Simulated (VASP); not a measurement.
Wanted: the native input for a VASP 6.6.1 run.

```yaml
Task: single point
Functional: r2SCAN
Potentials_or_basis: VASP PAW PBE potentials, release 64 (Sc_sv, Al)
Cutoff: 520 eV
k_mesh: 14 × 14 × 14
Occupations: gaussian, width 0.1 eV
Spin: no spin polarisation
Dipole_correction: no
Further_INCAR_settings: ALGO = Normal; EDIFF = 1e-07; NBANDS = 18
```

Crystal: ScAl3.

```
CELL_PARAMETERS angstrom
4.08554 0.00000 0.00000
0.00000 4.08554 0.00000
0.00000 0.00000 4.08554
ATOMIC_POSITIONS crystal
Sc 0.00000 0.00000 0.00000
Al 0.50000 0.00000 0.50000
Al 0.00000 0.50000 0.50000
Al 0.50000 0.50000 0.00000
```

These files were run (other wordings do the same):

POSCAR

```
ScAl3
1.0
    4.0855365706      0.0000000000      0.0000000000
    0.0000000000      4.0855365706      0.0000000000
    0.0000000000      0.0000000000      4.0855365706
Sc Al
1 3
Direct
    0.0000000000      0.0000000000      0.0000000000
    0.5000000000      0.0000000000      0.5000000000
    0.0000000000      0.5000000000      0.5000000000
    0.5000000000      0.5000000000      0.0000000000
```

INCAR.step1

```
  ALGO = Normal
  EDIFF = 1E-4
  ENCUT = 520
  GGA = PE
  ISMEAR = 0
  LASPH = True
  LCHARG = False
  LREAL = False
  LWAVE = True
  NBANDS = 18
  NELM = 60
  PREC = Accurate
  SIGMA = 0.1
```

INCAR.step2

```
  ALGO = Normal
  EDIFF = 1E-7
  ENCUT = 520
  ISIF = 2
  ISMEAR = 0
  ISTART = 1
  LASPH = True
  LCHARG = False
  LMIXTAU = True
  LREAL = False
  LWAVE = False
  METAGGA = R2SCAN
  NBANDS = 18
  NELM = 60
  PREC = Accurate
  SIGMA = 0.1
```

KPOINTS

```
k-points
0
Gamma
  14 14 14
```

Potentials or basis: VASP PAW PBE potentials, release 64 (Sc_sv, Al).

Run with:

```sh
$ cat potpaw_PBE.64/Sc_sv/POTCAR potpaw_PBE.64/Al/POTCAR > POTCAR
$ cp INCAR.step1 INCAR
$ mpirun -np 1 vasp_std > vasp.out
$ cp INCAR.step2 INCAR
$ mpirun -np 1 vasp_std > vasp.out
```

Results of the run:

```json
{"Pressure": "0.0 GPa", "Band gap on the k mesh": "zero (bands 10 and 11 overlap by 4.26 eV)"}
```

Caveat: the PAW data sets were made with another functional, which shifts forces and pressure a little.

Wall time 3.2 min on 1 thread of AMD EPYC 9R45 96-Core Processor (Zen 5), on a shared host, peak memory 0.24 GiB.
